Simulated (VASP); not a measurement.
# InSb (zinc blende type) (F-43m) in VASP: further runs, part 2 of 2

VASP 6.6.1.

**3. Single point, HSE06**

Contents of POSCAR:

```
InSb
1.0
    0.0000000000      3.2977174494      3.2977174494
    3.2977174494      0.0000000000      3.2977174494
    3.2977174494      3.2977174494      0.0000000000
In Sb
1 1
Direct
    0.0000000000      0.0000000000      0.0000000000
    0.2500000000      0.2500000000      0.2500000000
```

Contents of INCAR.step1:

```
SYSTEM = InSb
  PREC = Accurate
  ENCUT = 520
  EDIFF = 1E-5
  ISMEAR = -1
  SIGMA = 0.05
  LREAL = .False.
  LASPH = .True.
  NELM = 100
  ALGO = Normal
  ISIF = 2
  LWAVE = .True.
  LCHARG = .False.
  GGA = PE
  NBANDS = 16
```

Contents of INCAR.step2:

```
SYSTEM = InSb
  PREC = Accurate
  ENCUT = 520
  EDIFF = 1E-6
  ISMEAR = -1
  SIGMA = 0.05
  LREAL = .False.
  LASPH = .True.
  NELM = 100
  ALGO = Normal
  ISIF = 2
  LWAVE = .False.
  LCHARG = .False.
  GGA = PE
  LHFCALC = .True.
  HFSCREEN = 0.2079
  PRECFOCK = Normal
  ISTART = 1
  NBANDS = 16
```

Contents of KPOINTS:

```
regular mesh
0
Gamma
  4 4 4
  0 0 0
```

Potentials or basis: VASP PAW PBE potentials, release 64 (In_d, Sb).

On the command line:

```sh
> cat potpaw_PBE.64/In_d/POTCAR potpaw_PBE.64/Sb/POTCAR > POTCAR
> cp INCAR.step1 INCAR
> mpirun -np 1 vasp_std > vasp.out
> cp INCAR.step2 INCAR
> mpirun -np 1 vasp_std > vasp.out
```

OUTCAR:

```text
SYSTEM = InSb
   PREC = Accurate
   ENCUT = 520
   EDIFF = 1E-6
   ISMEAR = -1
   LREAL = .False.
   LASPH = .True.
   NELM = 100
   ISIF = 2
   GGA = PE
   LHFCALC = .True.
   HFSCREEN = 0.2079
   PRECFOCK = Normal
   ISTART = 1

 ion  position               nearest neighbor table
   1  0.000  0.000  0.000-   2 2.86   2 2.86   2 2.86   2 2.86
   2  0.250  0.250  0.250-   1 2.86   1 2.86   1 2.86   1 2.86

  LATTYP: Found a face centered cubic cell.
 ALAT       =     6.5954348988

  Lattice vectors:

 A1 = (   0.0000000000,   3.2977174494,   3.2977174494)
 A2 = (   3.2977174494,   0.0000000000,   3.2977174494)
 A3 = (   3.2977174494,   3.2977174494,   0.0000000000)

Analysis of symmetry for initial positions (statically):
=====================================================================
 Subroutine PRICEL returns:
 Original cell was already a primitive cell.

 Routine SETGRP: Setting up the symmetry group for a
 face centered cubic supercell.

 Subroutine GETGRP returns: Found 24 space group operations
 (whereof 24 operations were pure point group operations)
 out of a pool of 48 trial point group operations.

[... 152 lines left out ...]

 E-fermi :   4.3092     XC(G=0):  -7.0689

 val. band max:        4.1801541143   @ k =   0.0000   0.0000   0.0000
 cond. band min:       4.3751548293   @ k =   0.0000   0.0000   0.0000
 fundamental gap:      0.1950007150
 Fermi energy:         4.3092228264

 k-point     1 :       0.0000    0.0000    0.0000
  band No.  band energies     occupation
      1     -12.1276      2.00000
      2     -12.1276      2.00000
      3     -12.1276      2.00000
      4     -12.0515      2.00000
      5     -12.0515      2.00000
      6      -7.1836      2.00000
[... 129 lines left out ...]
      3     -12.0930      2.00000
      4     -12.0587      2.00000
      5     -12.0494      2.00000
      6      -5.1520      2.00000
[... 8 lines left out ...]
     15      14.7089      0.00000
     16      15.4387      0.00000

------------------------ aborting loop because EDIFF is reached ----------------------------------------

  FORCE on cell =-STRESS in cart. coord.  units (eV):
  Direction    XX          YY          ZZ          XY          YZ          ZX
  --------------------------------------------------------------------------------------
  -------------------------------------------------------------------------------------
  Total       -0.5262494     -0.5262494     -0.5262494      0.0000000      0.0000000      0.0000000
  in kB      -11.7552498    -11.7552498    -11.7552498      0.0000000      0.0000000      0.0000000
  external PRESSURE =     -11.7552498 kB  Pullay stress =       0.0000000 kB

 VOLUME and BASIS-vectors are now :
 -----------------------------------------------------------------------------
  energy-cutoff  :      520.00
  volume of cell :       71.72
      direct lattice vectors                 reciprocal lattice vectors
     0.000000000  3.297717449  3.297717449    -0.151620024  0.151620024  0.151620024
     3.297717449  0.000000000  3.297717449     0.151620024 -0.151620024  0.151620024
     3.297717449  3.297717449  0.000000000     0.151620024  0.151620024 -0.151620024

 POSITION                                       TOTAL-FORCE (eV/Angst)
 -----------------------------------------------------------------------------------
      0.00000      0.00000      0.00000        -0.000000     -0.000000     -0.000000
      1.64886      1.64886      1.64886         0.000000      0.000000      0.000000
 -----------------------------------------------------------------------------------
    total drift:                               -0.000029     -0.000002      0.000006

  FREE ENERGIE OF THE ION-ELECTRON SYSTEM (eV)
  ---------------------------------------------------
  free  energy   TOTEN  =        -8.3330580618 eV

  energy  without entropy=       -8.3310594851  energy(sigma->0) =       -8.33205877
```

OUTCAR.step1:

```text
SYSTEM = InSb
   PREC = Accurate
   ENCUT = 520
   EDIFF = 1E-5
   ISMEAR = -1
   LREAL = .False.
[... 355 lines left out ...]
      0.00000      0.00000      0.00000         0.000000      0.000000      0.000000
      1.64886      1.64886      1.64886        -0.000000     -0.000000     -0.000000
 -----------------------------------------------------------------------------------
    total drift:                               -0.000000     -0.000000     -0.000000

  FREE ENERGIE OF THE ION-ELECTRON SYSTEM (eV)
  ---------------------------------------------------
  free  energy   TOTEN  =        -6.8128388977 eV

  energy  without entropy=       -6.8098324989  energy(sigma->0) =       -6.81133570
```

OSZICAR.step1:

```text
N       E                     dE             d eps       ncg     rms          rms(c)
DAV:   1     0.117507191529E+03    0.11751E+03   -0.79794E+03   256   0.113E+03
DAV:   2     0.617649123673E+00   -0.11689E+03   -0.11216E+03   296   0.283E+02
DAV:   3    -0.669311762261E+01   -0.73108E+01   -0.72846E+01   312   0.716E+01
DAV:   4    -0.691122413930E+01   -0.21811E+00   -0.21801E+00   328   0.146E+01
DAV:   5    -0.692568532348E+01   -0.14461E-01   -0.14461E-01   384   0.309E+00    0.388E+00
DAV:   6    -0.682246099849E+01    0.10322E+00   -0.16573E-01   376   0.585E+00    0.226E+00
DAV:   7    -0.681011234893E+01    0.12349E-01   -0.73234E-02   376   0.230E+00    0.626E-01
DAV:   8    -0.681183063721E+01   -0.17183E-02   -0.83670E-03   312   0.101E+00    0.248E-01
DAV:   9    -0.681272620831E+01   -0.89557E-03   -0.11881E-03   304   0.305E-01    0.775E-02
DAV:  10    -0.681278098640E+01   -0.54778E-04   -0.57008E-05   352   0.503E-02    0.395E-02
DAV:  11    -0.681283760329E+01   -0.56617E-04   -0.10154E-04   288   0.652E-02    0.275E-02
DAV:  12    -0.681283889767E+01   -0.12944E-05   -0.17103E-06   280   0.961E-03
   1 F= -.68128389E+01 E0= -.68113357E+01  d E =-.300640E-02
```

It took 22 min on 1 thread of Intel Xeon Platinum 8259CL at 2.50GHz (Skylake/Cascade Lake), shared host; peak memory 0.32 GiB.

What came out:

```yaml
Free_energy: -8.3331 eV
Pressure: -1.2 GPa
Band_gap_on_the_k_mesh: 0.20 eV
```

Caveat: the PAW data sets were made with another functional, which shifts forces and pressure a little; spin-orbit coupling is left out, which moves the levels of the heavy elements.

**4. Single point, HSE06**

This run uses another cell than the first one, of 36.96 Å³/atom.

Contents of POSCAR:

```
InSb
1.0
    0.0000000000      3.3310299814      3.3310299814
    3.3310299814      0.0000000000      3.3310299814
    3.3310299814      3.3310299814      0.0000000000
In Sb
1 1
Direct
    0.0000000000      0.0000000000      0.0000000000
    0.2500000000      0.2500000000      0.2500000000
```

Contents of INCAR.step1:

```
ALGO = Normal
EDIFF = 1E-5
ENCUT = 520
GGA = PE
ISIF = 2
ISMEAR = -1
LASPH = True
LCHARG = False
LREAL = False
LWAVE = True
NBANDS = 16
NELM = 100
PREC = Accurate
SIGMA = 0.05
```

Contents of INCAR.step2:

```
ALGO = Normal
EDIFF = 1E-6
ENCUT = 520
GGA = PE
HFSCREEN = 0.2079
ISIF = 2
ISMEAR = -1
ISTART = 1
LASPH = True
LCHARG = False
LHFCALC = True
LREAL = False
LWAVE = False
NBANDS = 16
NELM = 100
PREC = Accurate
PRECFOCK = Normal
SIGMA = 0.05
```

Contents of KPOINTS:

```
k-points
0
Gamma
  4 4 4
```

On the command line:

```sh
> cat potpaw_PBE.64/In_d/POTCAR potpaw_PBE.64/Sb/POTCAR > POTCAR
> cp INCAR.step1 INCAR
> mpirun -np 1 vasp_std > vasp.out
> cp INCAR.step2 INCAR
> mpirun -np 1 vasp_std > vasp.out
```

It took 17 min on 1 thread of Intel Xeon Platinum 8259CL at 2.50GHz (Skylake/Cascade Lake), shared host; peak memory 0.32 GiB.

Results (log left out):

```
Free energy            : -8.3117 eV
Pressure               : -2.1 GPa
Band gap on the k mesh : zero (filled and empty bands touch)
```

Levels at points of the mesh, in eV from the Fermi level:
```csv
k point,band 5,band 6,band 7,band 8,band 9,band 10,band 11,band 12,band 13,band 14
"(0.00, 0.00, 0.00)",-16.24,-11.24,-0.09,-0.05,-0.05,-0.05,3.58,3.58,3.58,6.41
"(0.50, 0.00, 0.00)",-16.24,-9.93,-5.73,-1.01,-1.01,0.94,4.44,4.44,6.83,8.73
"(0.50, 0.50, 0.00)",-16.23,-9.35,-6.08,-2.22,-2.22,1.89,1.97,8.69,8.69,9.23
```

Caveat: the k points lie up to 0.41 Å⁻¹ apart; the PAW data sets were made with another functional, which shifts forces and pressure a little; spin-orbit coupling is left out, which moves the levels of the heavy elements.

The gap in the log of VASP goes by the Fermi energy; the results here count the filled bands.